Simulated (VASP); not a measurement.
A run of VASP 6.6.1:

The input INCAR:

```
SYSTEM = SiB6
  PREC = Accurate
  ENCUT = 500
  EDIFF = 1E-7
  ISMEAR = 0
  SIGMA = 0.2
  LREAL = .FALSE.
  LASPH = .TRUE.
  NELM = 120
  ALGO = Normal
  ISIF = 3
  LWAVE = .FALSE.
  LCHARG = .FALSE.
  GGA = PE
  IBRION = 2
  NSW = 36
  EDIFFG = -0.08
  GGA_COMPAT = .FALSE.
  NELMIN = 4
```

KPOINTS

```
regular mesh
0
G
  5 5 4
  0 0 0
```

Contents of POSCAR:

```
SiB6
1.0
    3.9322529100      0.0000000000      0.0000000000
   -1.9661264600      3.4054309200      0.0000000000
    0.0000000000      0.0000000000      4.3922842600
Si B
1 6
Direct
    0.0000000000      0.0000000000      0.5000000000
    0.4702954300      0.5297045700      0.1977428300
    0.4702954300      0.9405908600      0.1977428300
    0.0594091400      0.5297045700      0.1977428300
    0.5297045700      0.4702954300      0.8022571700
    0.9405908600      0.4702954300      0.8022571700
    0.5297045700      0.0594091400      0.8022571700
```

Potentials or basis: VASP PAW PBE potentials, release 64 (Si, B).

Launch:

```bash
$ cat potpaw_PBE.64/Si/POTCAR potpaw_PBE.64/B/POTCAR > POTCAR
$ mpirun -np 1 vasp_std > vasp.out
```

Hardware: 1 thread of Intel Xeon 8481C, with other jobs on the host.

**Question.** How long does it take, and how much memory?

**Answer.** Run time: 120 s on 1 thread of Intel Xeon 8481C, with other jobs on the host, peak memory 0.17 GiB. Counts: scf iterations 98, k points 17, ion steps 12.
